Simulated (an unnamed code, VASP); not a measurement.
## LiMg in VASP and in the unnamed code

```
Li Mg
1.0
     3.37819    0.00000    0.00000
     0.00000    3.37819    0.00000
     0.00000    0.00000    3.55261
Li Mg
1 1
Direct
  0.99372 0.97426 0.01256
  0.50000 0.50000 0.50000
```

Alike in both runs: task single point; functional LDA; k mesh 10 × 10 × 10; occupations gaussian, width 0.05 eV; no spin polarisation.

|  | VASP | unnamed code |
| --- | --- | --- |
| version | VASP 6.6.1 | unnamed code |
| potentials or method | VASP PAW LDA potentials, release 64 (Li_sv, Mg), cutoff 750 eV | scalar-relativistic, plane waves, PAW |
| valence electrons in the cell | 5 | 13 |

```tsv
	VASP	unnamed code	unnamed code less VASP
gap on the k mesh at the Fermi level (eV)	none	none	-
pressure (GPa)	-1.9	-1.7	+0.23
traceless stress, the component that is largest in VASP (GPa)	-0.38	-0.37	+0.003
rms of the force components (eV/Å)	0.105	0.104	-0.0003
```

LDA's correlation is that of Perdew and Zunger in VASP and of Perdew and Wang (1992) in the unnamed code. Atom by atom the forces differ by 0.000 eV/Å (rms over components). A gap of «none» marks a metal or a gap that the smearing closes. VASP's potentials hold 5 valence electrons a cell and the unnamed code's 13, so a difference there can come from the potentials and not from the codes.

Run times:

- unnamed code: 41 s of wall time on 1 thread of an Arm Neoverse N1, started by `dft run input.yaml --threads 1 --pin off --max-ram 2560MiB --backend cpu --events-out ev --progress --plain --runs-dir out`.

Each time is that of a single run on a host shared with other jobs, which can slow it. A time includes anything else that the run computed. The unnamed code was a development build. These times show the scale of the cost.
